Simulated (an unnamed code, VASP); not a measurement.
Two plane-wave programs on ScAl3

Contents of INCAR:

```
  PREC = Accurate
  ENCUT = 520
  EDIFF = 1E-6
  ISMEAR = 0
  SIGMA = 0.15
  LREAL = False
  LASPH = True
  NELM = 80
  ALGO = Fast
  ISIF = 2
  LWAVE = False
  LCHARG = False
  GGA = PS
  NBANDS = 30
```

Contents of KPOINTS:

```
Automatic mesh
0
Gamma
  10 10 10
```

The input POSCAR:

```
ScAl3
1.0
   -4.0712986161      0.0000000000     -4.0712986161
    0.0000000000     -4.0712986161     -4.0712986161
   -4.0712986161     -4.0712986161      0.0000000000
Sc Al
2 6
Direct
    0.0000000000      0.0000000000      0.0000000000
    0.5000000000      0.5000000000      0.5000000000
    0.0073686563      0.4926313437      0.4926313437
    0.4926313437      0.0073686563      0.0073686563
    0.0073686563      0.4926313437      0.0073686563
    0.4926313437      0.0073686563      0.4926313437
    0.5147373125      0.5147373125     -0.0147373125
    0.9852626875      0.9852626875      0.5147373125
```

Input for the unnamed code:

```yaml
crystal:
  lattice:
    - [-4.0712986161, 0.0, -4.0712986161]
    - [0.0, -4.0712986161, -4.0712986161]
    - [-4.0712986161, -4.0712986161, 0.0]
  atoms:
    - { symbol: Sc, position: [0.0, 0.0, 0.0] }
    - { symbol: Sc, position: [0.5, 0.5, 0.5] }
    - { symbol: Al, position: [0.0073686563, 0.4926313437, 0.4926313437] }
    - { symbol: Al, position: [0.4926313437, 0.0073686563, 0.0073686563] }
    - { symbol: Al, position: [0.0073686563, 0.4926313437, 0.0073686563] }
    - { symbol: Al, position: [0.4926313437, 0.0073686563, 0.4926313437] }
    - { symbol: Al, position: [0.5147373125, 0.5147373125, -0.0147373125] }
    - { symbol: Al, position: [0.9852626875, 0.9852626875, 0.5147373125] }
basis:
  ecutwfc: 420
kpoints:
  mp_grid: { grid: [10, 10, 10] }
hamiltonian:
  xc: pbesol
scf:
  occupations: { method: gaussian, width: 0.15 }
output:
  forces: true
  stress: true
  eigenvalues: true
```

Change from the starting cell: mode 4 (152.5 1/cm) frozen in, largest displacement -0.120 Å.

Alike in both runs: task single point; functional PBEsol; k mesh 10 × 10 × 10; occupations gaussian, width 0.15 eV; no spin polarisation.

```csv
,VASP,unnamed code
version,VASP 6.6.1,unnamed code
potentials or method,"VASP PAW PBE potentials, release 64 (Sc_sv, Al)","scalar-relativistic, plane waves, PAW"
plane-wave cutoff (eV),520,420
valence electrons in the cell,40,40
```

VASP gave:

- gap on the k mesh at the Fermi level (eV): none
- pressure (GPa): 0.3
- traceless stress, the component that is largest in VASP (GPa): -0.21
- rms of the force components (eV/Å): 0.099

Task: Which values does the unnamed code return?

Result: gap on the k mesh at the Fermi level (eV): none; pressure (GPa): 0.2; traceless stress, the component that is largest in VASP (GPa): -0.21; rms of the force components (eV/Å): 0.098.

VASP's potentials were made for PBE, not for PBEsol. Atom by atom the forces differ by 0.000 eV/Å (rms over components). A gap of «none» marks a metal or a gap that the smearing closes.

Cost of the runs:

|  | unnamed code | VASP |
| --- | --- | --- |
| wall time | 11 s | not given |
| run on | 2 threads | 1 core |
| processor | Arm Neoverse V2 | Intel Xeon Platinum 8488C (Sapphire Rapids) |
| launch command | `dft run input.yaml --threads 2 --pin off --max-ram 5120MiB --backend cpu --events-out ev --progress --plain --runs-dir out` | `mpirun -np 1 vasp_std > vasp.out` |

Each run was timed once on a shared host, so it is rough. A run may also have computed things that aren't shown. The unnamed code was a development build. These times show the scale of the cost.
